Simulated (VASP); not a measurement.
# TaAl2O5 (Cmmm) in VASP: single point with PBE

Aim: the single point of TaAl2O5 with PBE.

Program: VASP 6.6.1. These are calculated values, not measurements. Logs are shortened: lines on timing, memory, paths and dates and some standing lists are left out, and cuts for length are marked.

### 1 The cell of the first run

The structure is orthorhombic, space group Cmmm (No. 65). Conventional cell: a = 4.843 Å, b = 5.500 Å, c = 8.027 Å, α = 90.00°, β = 90.00°, γ = 90.00°. Within 2.6 Å of Ta (site symmetry mmm) lie 4 O at 1.92 Å. Al (site symmetry mm2) has 2 O at 1.80 Å within 2.4 Å. Within 2.6 Å of O (site symmetry m) lie 1 Al at 1.80 Å and 1 Ta at 1.92 Å and 3 O at 2.43 to 2.53 Å. O (site symmetry mmm) has 8 Al at 2.74 to 3.03 Å and 16 O at 2.96 to 3.75 Å within 3.8 Å.

The cell was generated, and may not be a known phase.

### 2 Single point, PBE

INCAR

```
PREC = Accurate
ENCUT = 600
EDIFF = 1E-6
ISMEAR = 0
SIGMA = 0.15
LREAL = False
LASPH = True
NELM = 120
ALGO = Normal
ISIF = 2
LWAVE = False
LCHARG = False
GGA = PE
NBANDS = 34
GGA_COMPAT = False
```

KPOINTS

```
regular mesh
0
Gamma
  3 3 2
```

POSCAR

```
TaAl2O5
1.0
    2.4214141821     -2.7498464730      0.0000000000
    2.4214141821      2.7498464730      0.0000000000
    0.0000000000      0.0000000000      8.0267490007
Ta Al O
1 2 5
Direct
    0.0000000000      0.0000000000      0.5000000000
    0.0000000000      0.0000000000      0.1593375483
    0.0000000000      0.0000000000      0.8406624517
    0.7700095566      0.2299904434      0.3194416806
    0.2299904434      0.7700095566      0.3194416806
    0.2299904434      0.7700095566      0.6805583194
    0.7700095566      0.2299904434      0.6805583194
    0.5000000000      0.5000000000      0.0000000000
```

Potentials or basis: VASP PAW PBE potentials, release 64 (Ta_pv, Al, O).

The run is started by

```
$ cat potpaw_PBE.64/Ta_pv/POTCAR potpaw_PBE.64/Al/POTCAR potpaw_PBE.64/O/POTCAR > POTCAR
$ mpirun -np 1 vasp_std > vasp.out
```

OUTCAR:

```text
PREC = Accurate
   ENCUT = 600
   EDIFF = 1E-6
   ISMEAR = 0
   LREAL = False
   LASPH = True
   NELM = 120
   ISIF = 2
   GGA = PE

 ion  position               nearest neighbor table
   1  0.000  0.000  0.500-   4 1.92   5 1.92   6 1.92   7 1.92   2 2.73   3 2.73
   2  0.000  0.000  0.159-   4 1.80   5 1.80   3 2.56   1 2.73
   3  0.000  0.000  0.841-   6 1.80   7 1.80   2 2.56   1 2.73
   4  0.770  0.230  0.319-   2 1.80   1 1.92
   5  0.230  0.770  0.319-   2 1.80   1 1.92
   6  0.230  0.770  0.681-   3 1.80   1 1.92
   7  0.770  0.230  0.681-   3 1.80   1 1.92
   8  0.500  0.500  0.000-

  LATTYP: Found a base centered orthorhombic cell.
 ALAT       =     4.8428283642
 B/A-ratio  =     1.1356365604
 C/A-ratio  =     1.6574506460

  Lattice vectors:

 A1 = (   2.4214141821,  -2.7498464730,   0.0000000000)
 A2 = (   2.4214141821,   2.7498464730,   0.0000000000)
 A3 = (   0.0000000000,   0.0000000000,   8.0267490007)

Analysis of symmetry for initial positions (statically):
=====================================================================
 Subroutine PRICEL returns:
 Original cell was already a primitive cell.

 Routine SETGRP: Setting up the symmetry group for a
 base centered orthorhombic supercell.

 Subroutine GETGRP returns: Found  8 space group operations
 (whereof  8 operations were pure point group operations)
 out of a pool of  8 trial point group operations.

The static configuration has the point symmetry D_2h.

Analysis of symmetry for dynamics (positions and initial velocities):
=====================================================================
 Subroutine PRICEL returns:
 Original cell was already a primitive cell.

 Routine SETGRP: Setting up the symmetry group for a
 base centered orthorhombic supercell.

 Subroutine GETGRP returns: Found  8 space group operations
 (whereof  8 operations were pure point group operations)
 out of a pool of  8 trial point group operations.

The dynamic configuration has the point symmetry D_2h.

 Subroutine INISYM returns: Found  8 space group operations
 (whereof  8 operations are pure point group operations),
 and found     1 'primitive' translations

----------------------------------------------------------------------------------------

[... 90 lines left out ...]
   NSW    =      0    number of steps for IOM
   IBRION =     -1    ionic relax: 0-MD 1-quasi-New 2-CG
   NFREE  =      0    steps in history (QN), initial steepest desc. (CG)
   ISIF   =      2    stress and relaxation
   ISYM   =      2    0-nonsym 1-usesym 2-fastsym
   POTIM  = 0.5000    time-step for ionic-motion
   TEBEG  =    0.0;   TEEND  =   0.0 temperature during run
   PSTRESS=    0.0 pullay stress
   NELECT =      47.0000    total number of electrons
   NUPDOWN=      -1.0000    fix difference up-down
   EMIN   =  10.00;   EMAX   =-10.00  energy-range for DOS
   EFERMI =   0.00;   METHOD = LEGACY
   ISMEAR =     0;   SIGMA  =   0.15  broadening in eV -4-tet -1-fermi 0-gaus
   EFERMI_NEDOS =   21; number of points for ismear=-14 and -15
   IALGO  =     38    algorithm
   IMIX   =      4    mixing-type and parameters
     AMIX     =   0.40;   BMIX     =  1.00
     AMIX_MAG =   1.60;   BMIX_MAG =  1.00
  volume/ion in A,a.u.               =      13.36        90.17
  Fermi-wavevector in a.u.,A,eV,Ry     =   1.244873  2.352469 21.085068  1.549709
  Thomas-Fermi vector in A             =   2.379120
   LORBIT       =      0    0 simple, 1 ext, 2 COOP (PROOUT), +10 PAW based schemes
   GGA     = PE    functional components
   LHFCALC =     F    Hartree Fock is set to
   AEXX    =    0.0000 exact exchange contribution
   IVDW    =     0    specifies the selected vdW correction
   LEPSILON=     F    determine dielectric tensor
   LRPA    =     F    only Hartree local field effects (RPA)
 non-spin polarized calculation
 Gauss-broadening in eV      SIGMA  =   0.15
  energy-cutoff  :      600.00
  volume of cell :      106.89
 maximum number of plane-waves:      3587
 NGX is ok and might be reduce to    30

 number of electron      46.9999995 magnetization

 Free energy of the ion-electron system (eV)
  ---------------------------------------------------
  ext. energy  EPLUGINS =         0.00000000
  ---------------------------------------------------
  free energy    TOTEN  =       -54.41216658 eV

  energy without entropy =      -54.39162962  energy(sigma->0) =      -54.40189810

 E-fermi :   3.3925     XC(G=0): -10.0530

 val. band max:        3.3562490107   @ k =   0.0000   0.0000   0.0000
 cond. band min:       3.5317536470   @ k =   0.3333   0.3333   0.5000
 fundamental gap:      0.1755046363
 Fermi energy:         3.3925438857

 k-point     1 :       0.0000    0.0000    0.0000
  band No.  band energies     occupation
      1     -32.4739      2.00000
      2     -32.3566      2.00000
      3     -32.2470      2.00000
      4     -16.0671      2.00000
      5     -14.9497      2.00000
      6     -14.2335      2.00000
[... 285 lines left out ...]
     33      11.6141      0.00000
     34      11.6636      0.00000

------------------------ aborting loop because EDIFF is reached ----------------------------------------

  FORCE on cell =-STRESS in cart. coord.  units (eV):
  Direction    XX          YY          ZZ          XY          YZ          ZX
  --------------------------------------------------------------------------------------
  -------------------------------------------------------------------------------------
  Total       -0.1981259      0.5135349      0.6907315     -0.0000000      0.0000000      0.0000000
  in kB       -2.9696462      7.6972093     10.3531525     -0.0000000      0.0000000      0.0000000
  external PRESSURE =       5.0269052 kB  Pullay stress =       0.0000000 kB

 VOLUME and BASIS-vectors are now :
 -----------------------------------------------------------------------------
  energy-cutoff  :      600.00
  volume of cell :      106.89
      direct lattice vectors                 reciprocal lattice vectors
     2.421414182 -2.749846473  0.000000000     0.206490903 -0.181828333  0.000000000
     2.421414182  2.749846473  0.000000000     0.206490903  0.181828333  0.000000000
     0.000000000  0.000000000  8.026749001     0.000000000  0.000000000  0.124583440

 POSITION                                       TOTAL-FORCE (eV/Angst)
 -----------------------------------------------------------------------------------
      0.00000      0.00000      4.01337        -0.000000      0.000000     -0.000000
      0.00000      0.00000      1.27896         0.000000      0.000000     -0.032540
      0.00000      0.00000      6.74779        -0.000000      0.000000      0.032540
      2.42141     -1.48497      2.56408        -0.000000      0.115413     -0.104024
      2.42141      1.48497      2.56408        -0.000000     -0.115413     -0.104024
      2.42141      1.48497      5.46267        -0.000000     -0.115413      0.104024
      2.42141     -1.48497      5.46267        -0.000000      0.115413      0.104024
      2.42141      0.00000      0.00000        -0.000000      0.000000     -0.000000
 -----------------------------------------------------------------------------------
    total drift:                                0.000000      0.000000     -0.000000

  FREE ENERGIE OF THE ION-ELECTRON SYSTEM (eV)
  ---------------------------------------------------
  free  energy   TOTEN  =       -54.4121665775 eV

  energy  without entropy=      -54.3916296205  energy(sigma->0) =      -54.40189810
```

stdout:

```text
POSCAR found type information on POSCAR TaAlO
 POSCAR found :  3 types and       8 ions
 scaLAPACK will be used
 LDA part: xc-table for (Slater+PW92), standard interpolation
 POSCAR, INCAR and KPOINTS ok, starting setup
 FFT: planning ... GRIDC
 FFT: planning ... GRID_SOFT
 FFT: planning ... GRID
 WAVECAR not read
 entering main loop
```

It took 39 s on 1 thread of Intel Xeon 8481C, shared host; peak memory 0.24 GiB.

Results:

| Quantity | Value |
| --- | --- |
| Free energy | -54.4122 eV |
| Pressure | 0.5 GPa |
| Largest force | 0.155 eV/Å |
| Band gap on the k mesh | zero (an odd number of electrons rules out a gap without spin polarisation) |

Forces on the atoms (eV/Å):
```
Ta   0.000  0.000  0.000
Al   0.000  0.000 -0.033
Al   0.000  0.000  0.033
O    0.000  0.115 -0.104
O    0.000 -0.115 -0.104
O    0.000 -0.115  0.104
O    0.000  0.115  0.104
O    0.000  0.000  0.000
```

Stress tensor (GPa, compression positive):
```
-0.30  0.00  0.00
 0.00  0.77  0.00
 0.00  0.00  1.04
```

Caveat: the k points lie up to 0.58 Å⁻¹ apart, too coarse for converged energies and pressures of a metal; spin-orbit coupling is left out, which moves the levels of the heavy elements; an odd number of electrons without spin polarisation forces a metal; a magnetic or distorted state may lie lower.

The gap in the log of VASP goes by the Fermi energy; the results here count the filled bands.